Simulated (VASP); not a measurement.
Set up this calculation in VASP 6.6.1, as the native input.

```yaml
Task: single point
Functional: PBEsol
Potentials_or_basis: VASP PAW PBE potentials, release 64 (Hg, Te)
Cutoff: 500 eV
k_mesh: 6 × 6 × 4
Occupations: gaussian, width 0.05 eV
Spin: no spin polarisation
Dipole_correction: no
Further_INCAR_settings: ALGO = Normal; EDIFF = 1e-06; NBANDS = 36
```

The structure of HgTe lies in POSCAR:

```
HgTe
1.0
    4.6554375016      0.0000000000      0.0000000000
   -2.3277187508      4.0317271421      0.0000000000
    0.0000000000      0.0000000000     10.4231886400
Hg Te
3 3
Direct
    0.3161415300      0.3161415300      0.0000000000
    0.0000000000      0.6838584700      0.6666666667
    0.6838584700      0.0000000000      0.3333333333
    0.4855709500      0.4855709500      0.5000000000
    0.0000000000      0.5144290500      0.1666666667
    0.5144290500      0.0000000000      0.8333333333
```

The input as run:

INCAR

```
SYSTEM = HgTe
  ALGO = Normal
  EDIFF = 1E-6
  ENCUT = 500
  GGA = PS
  GGA_COMPAT = .FALSE.
  ISIF = 2
  ISMEAR = 0
  LASPH = .TRUE.
  LCHARG = .FALSE.
  LREAL = .FALSE.
  LWAVE = .FALSE.
  NBANDS = 36
  NELM = 120
  PREC = Accurate
  SIGMA = 0.05
```

KPOINTS

```
k-points
0
G
  6 6 4
  0 0 0
```

Potentials or basis: VASP PAW PBE potentials, release 64 (Hg, Te).

Command:

```sh
$ cat potpaw_PBE.64/Hg/POTCAR potpaw_PBE.64/Te/POTCAR > POTCAR
$ mpirun -np 1 vasp_std > vasp.out
```

It gave:

* Pressure: -1.6 GPa
* Largest force: 0.039 eV/Å
* Band gap on the k mesh: 0.59 eV (least direct gap 0.77 eV)

Caveat: the PAW data sets were made with another functional, which shifts forces and pressure a little; spin-orbit coupling is left out, which moves the levels of the heavy elements.

Wall time 2.8 min on 1 thread of Intel Xeon 8481C (shared host), peak memory 0.38 GiB.
